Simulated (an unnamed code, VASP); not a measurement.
**One calculation of Nb2Ag, two programs**

```xyz
6
Lattice="0.0000 3.8277 3.8277 3.8277 0.0000 3.8277 3.8277 3.8277 0.0000" Properties=species:S:1:pos:R:3 pbc="T T T"
Nb    0.9569    0.9569    0.9569
Nb    0.9569    2.8708    2.8708
Nb    2.8708    2.8708    0.9569
Nb    2.8708    0.9569    2.8708
Ag    3.8277    3.8277    3.8277
Ag    5.7415    5.7415    5.7415
```

Alike in both runs: functional PBE; k mesh 8 × 8 × 8; occupations gaussian, width 0.1 eV; no spin polarisation.

The unnamed code relaxed the structure, and its values are those at the end. VASP's run is a single point on that final structure, the one shown.

|  | VASP | unnamed code |
| --- | --- | --- |
| version | VASP 6.6.1 | unnamed code |
| potentials or method | VASP PAW PBE potentials, release 64 (Nb_sv, Ag) | scalar-relativistic, plane waves, PAW |
| plane-wave cutoff (eV) | 520 | 420 |
| valence electrons in the cell | 74 | 90 |

```tsv
	VASP	unnamed code	unnamed code less VASP
gap on the k mesh at the Fermi level (eV)	none	none	-
pressure (GPa)	-0.2	0.0	+0.16
```

A gap of «none» marks a metal or a gap that the smearing closes. The functional is the same, so the differences come from potentials, cutoffs and numerics. VASP's potentials hold 74 valence electrons a cell and the unnamed code's 90, so a difference there can come from the potentials and not from the codes.

How long it took:

|  | unnamed code | VASP |
| --- | --- | --- |
| wall time | 45 s | not given |
| run on | 1 thread | 1 core |
| processor | Arm Neoverse V1 | Intel Xeon 8259CL |
| launch command | `dft run input.yaml --threads 1 --pin off --max-ram 2560MiB --backend cpu --events-out ev --progress --plain --runs-dir out` | `mpirun -np 1 vasp_std > vasp.out` |

Each time is that of a single run on a shared host, so it is rough. The unnamed code's time covers its whole relaxation, of 4 steps. The unnamed code was a development build. These times show the scale of the cost.
